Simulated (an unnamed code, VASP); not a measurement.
Br in VASP and in the unnamed code

```
CELL_PARAMETERS angstrom
-1.49275 1.49275 3.21210
1.49275 -1.49275 3.21210
1.49275 1.49275 -3.21210
ATOMIC_POSITIONS crystal
Br 0.00000 0.00000 0.00000
```

Alike in both runs: task single point; functional PBE; dispersion D3(BJ); k mesh 22 × 22 × 22; occupations gaussian, width 0.15 eV; no spin polarisation.

|  | VASP | unnamed code |
| --- | --- | --- |
| version | VASP 6.6.1 | unnamed code |
| potentials or method | VASP PAW PBE potentials, release 64 (Br) | scalar-relativistic, plane waves, PAW |
| plane-wave cutoff (eV) | 520 | 420 |
| valence electrons in the cell | 7 | 7 |

```csv
,VASP,unnamed code,unnamed code less VASP
gap on the k mesh at the Fermi level (eV),none,none,-
pressure (GPa),-3.2,-3.2,0.00
"traceless stress, the component that is largest in VASP (GPa)",5.67,5.67,+0.009
```

A gap of «none» marks a metal or a gap that the smearing closes.

Cost of the runs:

|  | VASP | unnamed code |
| --- | --- | --- |
| wall time | not given | 5.6 s |
| run on | 1 core | 1 thread |
| processor | Intel Xeon Platinum 8259CL (Skylake/Cascade Lake) | Intel Xeon 6975P-C (Granite Rapids) |
| launch command | `mpirun -np 1 vasp_std > vasp.out` | `dft run input.yaml --threads 1 --pin off --max-ram 2048MiB --backend cpu --events-out ev --progress --plain --runs-dir out` |

Each time is that of a single run on a host shared with other jobs, which can slow it. A run may also have computed things that aren't shown. The unnamed code was a development build.
